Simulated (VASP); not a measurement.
# SnO2 (P4_2/mnm) in VASP: notebook

SnO2 is run at these levels: PBE; tasks: single point, relaxation of cell and atoms.

Everything below comes from runs of VASP 6.6.1. Logs are shortened: lines on timing, memory, paths and dates and some standing lists are left out, and cuts for length are marked.

### Step 1. The cell of the first run

The structure is tetragonal, space group P4_2/mnm (No. 136). The conventional cell has a = 4.828 Å, b = 4.828 Å, c = 3.237 Å, α = 90.00°, β = 90.00°, γ = 90.00°. Sn (site symmetry mmm) has 6 O at 2.09 Å within 2.8 Å. Within 2.8 Å of O (site symmetry m2m) lie 3 Sn at 2.09 Å and 1 O at 2.64 Å.

### Step 2. Single point, PBE

File INCAR:

```
ALGO = Normal ; EDIFF = 1E-7
ENCUT = 520 ; GGA = PE
ISIF = 2 ; ISMEAR = 0
LASPH = True ; LCHARG = False
LREAL = False ; LWAVE = False
NBANDS = 35 ; NELM = 100
PREC = Accurate ; SIGMA = 0.02
```

File KPOINTS:

```
k-points
0
Gamma
  6 6 8
```

File POSCAR:

```
SnO2
1.0
    4.8279556281      0.0000000000      0.0000000000
    0.0000000000      4.8279556281      0.0000000000
    0.0000000000      0.0000000000      3.2374529826
Sn O
2 4
Direct
    0.5000000000      0.5000000000      0.0000000000
    0.0000000000      0.0000000000      0.5000000000
    0.6934755847      0.6934755847      0.5000000000
    0.8065244153      0.1934755847      0.0000000000
    0.1934755847      0.8065244153      0.0000000000
    0.3065244153      0.3065244153      0.5000000000
```

Potentials or basis: VASP PAW PBE potentials, release 64 (Sn_d, O).

On the command line:

```sh
cat potpaw_PBE.64/Sn_d/POTCAR potpaw_PBE.64/O/POTCAR > POTCAR
mpirun -np 1 vasp_std > vasp.out
```

OUTCAR:

```text
EDIFF = 1E-7
   ENCUT = 520
   GGA = PE
   ISIF = 2
   ISMEAR = 0
   LASPH = True
   LREAL = False
   NELM = 100
   PREC = Accurate

 ion  position               nearest neighbor table
   1  0.500  0.500  0.000-   3 2.09   6 2.09   3 2.09   6 2.09   5 2.09   4 2.09
   2  0.000  0.000  0.500-   4 2.09   5 2.09   4 2.09   5 2.09   3 2.09   6 2.09
   3  0.693  0.693  0.500-   1 2.09   1 2.09   2 2.09
   4  0.807  0.193  0.000-   2 2.09   2 2.09   1 2.09
   5  0.193  0.807  0.000-   2 2.09   2 2.09   1 2.09
   6  0.307  0.307  0.500-   1 2.09   1 2.09   2 2.09

  LATTYP: Found a simple tetragonal cell.
 ALAT       =     4.8279556281
 C/A-ratio  =     0.6705639471

  Lattice vectors:

 A1 = (   4.8279556281,   0.0000000000,   0.0000000000)
 A2 = (   0.0000000000,   4.8279556281,   0.0000000000)
 A3 = (   0.0000000000,   0.0000000000,   3.2374529826)

Analysis of symmetry for initial positions (statically):
=====================================================================
 Subroutine PRICEL returns:
 Original cell was already a primitive cell.

 Routine SETGRP: Setting up the symmetry group for a
 simple tetragonal supercell.

 Subroutine GETGRP returns: Found 16 space group operations
 (whereof  8 operations were pure point group operations)
 out of a pool of 16 trial point group operations.

The static configuration has the point symmetry D_2h.
 The point group associated with its full space group is D_4h.

Analysis of symmetry for dynamics (positions and initial velocities):
=====================================================================
 Subroutine PRICEL returns:
 Original cell was already a primitive cell.

 Routine SETGRP: Setting up the symmetry group for a
 simple tetragonal supercell.

 Subroutine GETGRP returns: Found 16 space group operations
 (whereof  8 operations were pure point group operations)
 out of a pool of 16 trial point group operations.

The dynamic configuration has the point symmetry D_2h.
 The point group associated with its full space group is D_4h.

 Subroutine INISYM returns: Found 16 space group operations
 (whereof  8 operations are pure point group operations),
 and found     1 'primitive' translations

----------------------------------------------------------------------------------------

                                     Primitive cell

  volume of cell :      75.4623

  direct lattice vectors                    reciprocal lattice vectors
     4.827955628  0.000000000  0.000000000     0.207127007  0.000000000  0.000000000
     0.000000000  4.827955628  0.000000000     0.000000000  0.207127007  0.000000000
     0.000000000  0.000000000  3.237452983     0.000000000  0.000000000  0.308884795

  length of vectors
     4.827955628  4.827955628  3.237452983     0.207127007  0.207127007  0.308884795

  position of ions in fractional coordinates (direct lattice)
     0.500000000  0.500000000  0.000000000
     0.000000000  0.000000000  0.500000000
     0.693475585  0.693475585  0.500000000
     0.806524415  0.193475585  0.000000000
     0.193475585  0.806524415  0.000000000
     0.306524415  0.306524415  0.500000000

  ion indices of the primitive-cell ions
   primitive index   ion index
                 1           1
                 2           2
                 3           3
                 4           4
                 5           5
                 6           6

----------------------------------------------------------------------------------------

 KPOINTS: k-points

Automatic generation of k-mesh.
 Grid dimensions read from file:
 generate k-points for:    6    6    8

 Generating k-lattice:

  Cartesian coordinates                     Fractional coordinates (reciprocal lattice)
     0.034521168  0.000000000  0.000000000     0.166666667  0.000000000  0.000000000
     0.000000000  0.034521168  0.000000000     0.000000000  0.166666667  0.000000000
     0.000000000  0.000000000  0.038610599     0.000000000  0.000000000  0.125000000

  Length of vectors
     0.034521168  0.034521168  0.038610599

  Shift w.r.t. Gamma in fractional coordinates (k-lattice)
     0.000000000  0.000000000  0.000000000

 Subroutine IBZKPT returns following result:
 ===========================================

 Found     50 irreducible k-points:

 Following reciprocal coordinates:
            Coordinates               Weight
  0.000000  0.000000  0.000000      1.000000
  0.166667  0.000000  0.000000      4.000000
  0.333333  0.000000  0.000000      4.000000
  0.500000  0.000000  0.000000      2.000000
  0.166667  0.166667  0.000000      4.000000
  0.333333  0.166667  0.000000      8.000000
[... 16 lines left out ...]
  0.333333  0.000000  0.250000      8.000000
  0.500000  0.000000  0.250000      4.000000
 [... further k-points ...]
   k-points           NKPTS =     50   k-points in BZ     NKDIM =     50   number of bands    NBANDS=     35
   number of dos      NEDOS =    301   number of ions     NIONS =      6
   total plane-waves  NPLWV =  31104
   dimension x,y,z NGX =    36 NGY =   36 NGZ =   24
   dimension x,y,z NGXF=    72 NGYF=   72 NGZF=   48
   ions per type =               2   4
   NGX,Y,Z   is equivalent  to a cutoff of  12.40, 12.40, 12.32 a.u.
   NGXF,Y,Z  is equivalent  to a cutoff of  24.79, 24.79, 24.65 a.u.
 SYSTEM =  unknown system
   PREC   = accura    normal or accurate (medium, high low for compatibility)
   ISTART =      0    job   : 0-new  1-cont  2-samecut
   ICHARG =      2    charge: 1-file 2-atom 10-const
   ISPIN  =      1    spin polarized calculation?
   LNONCOLLINEAR =      F non collinear calculations
   LSORBIT =      F    spin-orbit coupling
   LASPH  =      T    aspherical Exc in radial PAW
   ENCUT  =  520.0 eV  38.22 Ry    6.18 a.u.   8.98  8.98  6.02*2*pi/ulx,y,z
   NELM   =    100;   NELMIN=  2; NELMDL= -5     # of ELM steps
   EDIFF  = 0.1E-06   stopping-criterion for ELM
   LREAL  =      F    real-space projection
   EDIFFG = 0.1E-05   stopping-criterion for IOM
   NSW    =      0    number of steps for IOM
   IBRION =     -1    ionic relax: 0-MD 1-quasi-New 2-CG
   NFREE  =      0    steps in history (QN), initial steepest desc. (CG)
   ISIF   =      2    stress and relaxation
   ISYM   =      2    0-nonsym 1-usesym 2-fastsym
   POTIM  = 0.5000    time-step for ionic-motion
   TEBEG  =    0.0;   TEEND  =   0.0 temperature during run
   PSTRESS=    0.0 pullay stress
   NELECT =      52.0000    total number of electrons
   NUPDOWN=      -1.0000    fix difference up-down
   EMIN   =  10.00;   EMAX   =-10.00  energy-range for DOS
   EFERMI =   0.00;   METHOD = LEGACY
   ISMEAR =     0;   SIGMA  =   0.02  broadening in eV -4-tet -1-fermi 0-gaus
   EFERMI_NEDOS =   21; number of points for ismear=-14 and -15
   IALGO  =     38    algorithm
   IMIX   =      4    mixing-type and parameters
     AMIX     =   0.40;   BMIX     =  1.00
     AMIX_MAG =   1.60;   BMIX_MAG =  1.00
  volume/ion in A,a.u.               =      12.58        84.87
  Fermi-wavevector in a.u.,A,eV,Ry     =   1.445992  2.732529 28.448331  2.090893
  Thomas-Fermi vector in A             =   2.564111
   LORBIT       =      0    0 simple, 1 ext, 2 COOP (PROOUT), +10 PAW based schemes
   GGA     = PE    functional components
   LHFCALC =     F    Hartree Fock is set to
   AEXX    =    0.0000 exact exchange contribution
   IVDW    =     0    specifies the selected vdW correction
   LEPSILON=     F    determine dielectric tensor
   LRPA    =     F    only Hartree local field effects (RPA)
 non-spin polarized calculation
 Gauss-broadening in eV      SIGMA  =   0.02
  energy-cutoff  :      520.00
  volume of cell :       75.46
 maximum number of plane-waves:      2068
 NGX is ok and might be reduce to    36
   NGX = 17   NGY = 17   NGZ = 13

 number of electron      52.0000002 magnetization

 Free energy of the ion-electron system (eV)
  ---------------------------------------------------
  ext. energy  EPLUGINS =         0.00000000
  ---------------------------------------------------
  free energy    TOTEN  =       -37.31097622 eV

  energy without entropy =      -37.31097622  energy(sigma->0) =      -37.31097622

 E-fermi :   5.6668     XC(G=0): -10.9759

 val. band max:        5.5313923861   @ k =   0.0000   0.0000   0.0000
 cond. band min:       6.2002660028   @ k =   0.0000   0.0000   0.0000
 fundamental gap:      0.6688736167
 Fermi energy:         5.6667974540

 k-point     1 :       0.0000    0.0000    0.0000
  band No.  band energies     occupation
      1     -15.5047      2.00000
      2     -14.8404      2.00000
      3     -14.6472      2.00000
      4     -14.6197      2.00000
      5     -14.6197      2.00000
      6     -14.5541      2.00000
[... 27 lines left out ...]
     34      17.0137      0.00000
     35      17.7649      0.00000

 k-point     2 :       0.1667    0.0000    0.0000
  band No.  band energies     occupation
      1     -15.4674      2.00000
      2     -14.8824      2.00000
      3     -14.6464      2.00000
      4     -14.6183      2.00000
      5     -14.6182      2.00000
      6     -14.5825      2.00000
[... 27 lines left out ...]
     34      17.1141      0.00000
     35      17.7898      0.00000

 k-point     3 :       0.3333    0.0000    0.0000
  band No.  band energies     occupation
      1     -15.3594      2.00000
      2     -15.0156      2.00000
      3     -14.6436      2.00000
      4     -14.6205      2.00000
      5     -14.6152      2.00000
      6     -14.6151      2.00000
[... 27 lines left out ...]
     34      17.4740      0.00000
     35      17.7694      0.00000

 k-point     4 :       0.5000    0.0000    0.0000
  band No.  band energies     occupation
      1     -15.1965      2.00000
      2     -15.1965      2.00000
      3     -14.6372      2.00000
      4     -14.6372      2.00000
      5     -14.6136      2.00000
      6     -14.6136      2.00000
[... 27 lines left out ...]
     34      17.5709      0.00000
     35      17.7252      0.00000

 k-point     5 :       0.1667    0.1667    0.0000
  band No.  band energies     occupation
      1     -15.4378      2.00000
      2     -14.9284      2.00000
      3     -14.6449      2.00000
      4     -14.6202      2.00000
      5     -14.6149      2.00000
      6     -14.5986      2.00000
[... 638 lines left out ...]
 k-point    22 :       0.1667    0.0000    0.2500
  band No.  band energies     occupation
      1     -15.2734      2.00000
      2     -15.0460      2.00000
      3     -14.9542      2.00000
      4     -14.6560      2.00000
      5     -14.5574      2.00000
      6     -14.5505      2.00000
[... 27 lines left out ...]
     34      17.1670      0.00000
     35      17.5971      0.00000

 k-point    23 :       0.3333    0.0000    0.2500
  band No.  band energies     occupation
      1     -15.2641      2.00000
      2     -15.1422      2.00000
      3     -14.8612      2.00000
      4     -14.6793      2.00000
      5     -14.5542      2.00000
      6     -14.5473      2.00000
[... 27 lines left out ...]
     34      17.4069      0.00000
     35      17.7428      0.00000

 k-point    24 :       0.5000    0.0000    0.2500
  band No.  band energies     occupation
      1     -15.2213      2.00000
      2     -15.2213      2.00000
      3     -14.7566      2.00000
      4     -14.7566      2.00000
      5     -14.5498      2.00000
      6     -14.5498      2.00000
[... 27 lines left out ...]
     34      17.5141      0.00000
     35      17.8016      0.00000

 [... further k-points ...]

------------------------ aborting loop because EDIFF is reached ----------------------------------------

  FORCE on cell =-STRESS in cart. coord.  units (eV):
  Direction    XX          YY          ZZ          XY          YZ          ZX
  --------------------------------------------------------------------------------------
  -------------------------------------------------------------------------------------
  Total        0.2298262      0.2298262      0.3930436      0.0000000      0.0000000      0.0000000
  in kB        4.8795529      4.8795529      8.3449038      0.0000000      0.0000000      0.0000000
  external PRESSURE =       6.0346698 kB  Pullay stress =       0.0000000 kB

 VOLUME and BASIS-vectors are now :
 -----------------------------------------------------------------------------
  energy-cutoff  :      520.00
  volume of cell :       75.46
      direct lattice vectors                 reciprocal lattice vectors
     4.827955628  0.000000000  0.000000000     0.207127007  0.000000000  0.000000000
     0.000000000  4.827955628  0.000000000     0.000000000  0.207127007  0.000000000
     0.000000000  0.000000000  3.237452983     0.000000000  0.000000000  0.308884795

 POSITION                                       TOTAL-FORCE (eV/Angst)
 -----------------------------------------------------------------------------------
      2.41398      2.41398      0.00000         0.000000      0.000000      0.000000
      0.00000      0.00000      1.61873         0.000000      0.000000      0.000000
      3.34807      3.34807      1.61873         0.006922      0.006922      0.000000
      3.89386      0.93409      0.00000        -0.006922      0.006922      0.000000
      0.93409      3.89386      0.00000         0.006922     -0.006922      0.000000
      1.47989      1.47989      1.61873        -0.006922     -0.006922     -0.000000
 -----------------------------------------------------------------------------------
    total drift:                                0.000000      0.000000      0.000000

  FREE ENERGIE OF THE ION-ELECTRON SYSTEM (eV)
  ---------------------------------------------------
  free  energy   TOTEN  =       -37.3109762195 eV

  energy  without entropy=      -37.3109762195  energy(sigma->0) =      -37.31097622
```

It took 3.1 min on 1 thread of Intel Xeon 8259CL, shared host; peak memory 0.24 GiB.

Results:

- Free energy: -37.3110 eV
- Pressure: 0.6 GPa
- Largest force: 0.010 eV/Å
- Band gap on the k mesh: 0.67 eV

Forces on the atoms (eV/Å):
```
Sn   0.000  0.000  0.000
Sn   0.000  0.000  0.000
O    0.007  0.007  0.000
O   -0.007  0.007  0.000
O    0.007 -0.007  0.000
O   -0.007 -0.007  0.000
```

Levels at points of the mesh, in eV from the valence-band top:
| k point | band 22 | band 23 | band 24 | band 25 | band 26 | band 27 | band 28 | band 29 | band 30 | band 31 |
| --- | --- | --- | --- | --- | --- | --- | --- | --- | --- | --- |
| (0.00, 0.00, 0.00) | -1.26 | -1.26 | -0.74 | -0.74 | 0.00 | 0.67 | 5.69 | 6.06 | 6.06 | 10.12 |
| (0.50, 0.00, 0.00) | -1.90 | -1.21 | -1.21 | -0.61 | -0.61 | 3.88 | 3.88 | 6.81 | 6.81 | 10.40 |
| (0.50, 0.50, 0.00) | -1.87 | -1.33 | -1.33 | -0.85 | -0.85 | 4.27 | 4.27 | 7.15 | 7.15 | 10.48 |
| (0.00, 0.00, 0.50) | -2.58 | -1.53 | -1.53 | -1.18 | -1.18 | 5.58 | 5.58 | 9.36 | 9.36 | 10.31 |
| (0.50, 0.00, 0.50) | -1.66 | -1.02 | -1.02 | -0.75 | -0.75 | 5.84 | 5.84 | 7.60 | 7.60 | 10.58 |
| (0.50, 0.50, 0.50) | -2.43 | -0.92 | -0.92 | -0.78 | -0.78 | 4.34 | 4.34 | 8.61 | 8.61 | 10.57 |

Caveat: spin-orbit coupling is left out, which moves the levels of the heavy elements.

### Step 3. Relaxation of cell and atoms, PBE

File INCAR:

```
ALGO = Normal ; EDIFF = 1E-6
EDIFFG = -0.01 ; ENCUT = 600
GGA = PE ; IBRION = 2
ISIF = 3 ; ISMEAR = 0
LASPH = True ; LCHARG = False
LREAL = False ; LWAVE = False
NELM = 80 ; NSW = 80
PREC = Accurate ; SIGMA = 0.02
```

KPOINTS is that of step 2.

File POSCAR:

```
SnO2
1.0
    4.8258010399      0.0000000000      0.0000000000
    0.0000000000      4.8258010399      0.0000000000
    0.0000000000      0.0000000000      3.2385548055
Sn O
2 4
Direct
    0.5000000000      0.5000000000      0.0000000000
    0.0000000000      0.0000000000      0.5000000000
    0.6933835447      0.6933835447      0.5000000000
    0.8066164553      0.1933835447      0.0000000000
    0.1933835447      0.8066164553      0.0000000000
    0.3066164553      0.3066164553      0.5000000000
```

Potentials or basis: VASP PAW PBE potentials, release 64 (Sn_d, O).

On the command line:

```sh
cat potpaw_PBE.64/Sn_d/POTCAR potpaw_PBE.64/O/POTCAR > POTCAR
mpirun -np 1 vasp_std > vasp.out
```

Wall time 7.7 min (1 thread of Intel Xeon 8259CL, shared host); peak memory 0.28 GiB.

It converged, with:

- Free energy: -37.3204 eV
- Relaxed volume: 12.60 Å³/atom
- Relaxed cell: a = 4.830 Å, b = 4.830 Å, c = 3.242 Å, α = 90.00°, β = 90.00°, γ = 90.00°
- Space group after relaxing (to 0.1 Å): P4_2/mnm (No. 136)
- Energy gained by relaxing: 0.1 meV/atom
- Ionic steps: 3
- Pressure after relaxing: 0.0 GPa
- Band gap on the k mesh: 0.64 eV

Forces in eV/Å, atoms in the order of the input:
```
Sn   0.000  0.000  0.000
Sn   0.000  0.000  0.000
O    0.002  0.002  0.000
O   -0.002  0.002  0.000
O    0.002 -0.002  0.000
O   -0.002 -0.002  0.000
```

Step by step:
```tsv
step	energy change (eV)	largest force (eV/Å)	pressure (GPa)	volume (Å³)
1	0.0000	0.0224	0.53	75.42
2	0.0002	0.0218	-0.62	75.87
3	-0.0004	0.0025	0.01	75.62
```

Final structure:
```xyz
6
Lattice="4.8295 0.0000 0.0000 0.0000 4.8295 0.0000 0.0000 0.0000 3.2422" Properties=species:S:1:pos:R:3 pbc="T T T"
Sn    2.4148    2.4148    0.0000
Sn    4.8295    0.0000    1.6211
O     3.3490    3.3490    1.6211
O     3.8952    0.9343    0.0000
O     0.9343    3.8952    0.0000
O     1.4805    1.4805    1.6211
```

Levels at points of the mesh, in eV from the valence-band top:
```
           k point  band 23  band 24  band 25  band 26  band 27  band 28  band 29  band 30
(0.00, 0.00, 0.00)    -1.26    -0.74    -0.74     0.00     0.64     5.66     6.04     6.04
(0.50, 0.00, 0.00)    -1.21    -1.21    -0.60    -0.60     3.86     3.86     6.79     6.79
(0.50, 0.50, 0.00)    -1.33    -1.33    -0.85    -0.85     4.25     4.25     7.13     7.13
(0.00, 0.00, 0.50)    -1.52    -1.52    -1.18    -1.18     5.56     5.56     9.35     9.35
(0.50, 0.00, 0.50)    -1.01    -1.01    -0.75    -0.75     5.82     5.82     7.59     7.59
(0.50, 0.50, 0.50)    -0.91    -0.91    -0.78    -0.78     4.33     4.33     8.60     8.60
```

Caveat: spin-orbit coupling is left out, which moves the levels of the heavy elements.
